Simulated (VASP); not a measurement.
A run of VASP 6.6.1 is set up as follows.

INCAR

```
SYSTEM = GdO
ALGO     = Normal         ! electronic algorithm
EDIFF    = 1E-6           ! SCF threshold, eV
ENCUT    = 600            ! plane-wave cutoff, eV
GGA      = PE             ! functional
GGA_COMPAT= .FALSE.      
ISIF     = 2              ! what is computed and relaxed
ISMEAR   = 0              ! smearing method
ISPIN    = 2              ! spin polarisation
LASPH    = .TRUE.         ! aspherical terms in the spheres
LCHARG   = .TRUE.         ! write CHGCAR
LDAU     = .TRUE.         ! DFT+U
LDAUJ    = 0 0          
LDAUL    = 3 -1           ! shell
LDAUPRINT= 1            
LDAUTYPE = 2            
LDAUU    = 6 0            ! U, eV
LELF     = .TRUE.         ! ELF
LMAXMIX  = 6              ! l up to which the mixer works
LORBIT   = 11             ! projections on sites
LREAL    = .FALSE.        ! projectors in reciprocal space
LVHAR    = .TRUE.       
LWAVE    = .FALSE.        ! write WAVECAR
MAGMOM   = 7.89 -0.03     ! initial moments
NBANDS   = 23             ! bands
NELM     = 200            ! most SCF steps
PREC     = Accurate       ! precision mode
SIGMA    = 0.05           ! smearing width, eV
```

KPOINTS

```
k-points
0
G
  10 10 10
  0 0 0
```

File POSCAR:

```
GdO
1.0
    3.0018193691      0.0000000000      0.0000000000
    0.0000000000      3.0018193691      0.0000000000
    0.0000000000      0.0000000000      3.0018193691
Gd O
1 1
Direct
    0.0000000000      0.0000000000      0.0000000000
    0.5000000000      0.5000000000      0.5000000000
```

Potentials or basis: VASP PAW PBE potentials, release 64 (Gd, O).

Launch:

```console
$ cat potpaw_PBE.64/Gd/POTCAR potpaw_PBE.64/O/POTCAR > POTCAR
$ mpirun -np 1 vasp_std > vasp.out
```

(1) Estimate the pressure.

(2) What does it give for the net moment?

## Answers

(1) 4.0 GPa.

(2) 7.50 μB per cell.

Caveat: the cell stands under pressure; a cell with one magnetic atom can't hold antiferromagnetic order, which such compounds often take.

Time and hardware: the PBE+U single point behind this (2 atoms in its input) took 52 s (wall time) on one MPI rank of Intel Xeon (Emerald Rapids). The host was shared with other jobs, which can slow a run.
